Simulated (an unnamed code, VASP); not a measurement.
Si3Sb in VASP and in the unnamed code

```
Si Sb
1.0
    -1.95229    1.95229    4.94171
     1.95229   -1.95229    4.94171
     1.95229    1.95229   -4.94171
Si Sb
3 1
Direct
  0.50000 0.50000 0.00000
  0.25000 0.75000 0.50000
  0.75000 0.25000 0.50000
  0.00000 0.00000 0.00000
```

Alike in both runs: functional PBE; k mesh 16 × 16 × 16; occupations gaussian, width 0.1 eV; no spin polarisation.

The unnamed code relaxed the structure, and its values are those at the end. VASP's run is a single point on that final structure, the one shown.

|  | VASP | unnamed code |
| --- | --- | --- |
| version | VASP 6.6.1 | unnamed code |
| potentials or method | VASP PAW PBE potentials, release 64 (Si, Sb) | scalar-relativistic, plane waves, PAW |
| plane-wave cutoff (eV) | 520 | 420 |
| valence electrons in the cell | 17 | 27 |

```csv
,VASP,unnamed code,unnamed code less VASP
gap on the k mesh at the Fermi level (eV),none,none,-
pressure (GPa),0.0,0.0,-0.03
```

A gap of «none» marks a metal or a gap that the smearing closes. With one functional, cell and mesh, what is left measures potentials, basis and numerics. VASP's potentials hold 17 valence electrons a cell and the unnamed code's 27, so a difference there can come from the potentials and not from the codes.

Neither program's run includes spin-orbit coupling.

Cost of the runs:

|  | VASP | unnamed code |
| --- | --- | --- |
| wall time | not given | 167 s |
| run on | 1 core | 1 thread |
| processor | Intel Xeon 6975P-C (Granite Rapids) | AMD EPYC 7R43 (Zen 3) |
| launch command | `mpirun -np 1 vasp_std > vasp.out` | `dft run input.yaml --threads 1 --pin off --max-ram 2560MiB --backend cpu --events-out ev --progress --plain --runs-dir out` |

Each run was timed once on a host shared with other jobs, which can slow it. The unnamed code's time covers its whole relaxation, of 8 steps. The unnamed code was a development build.
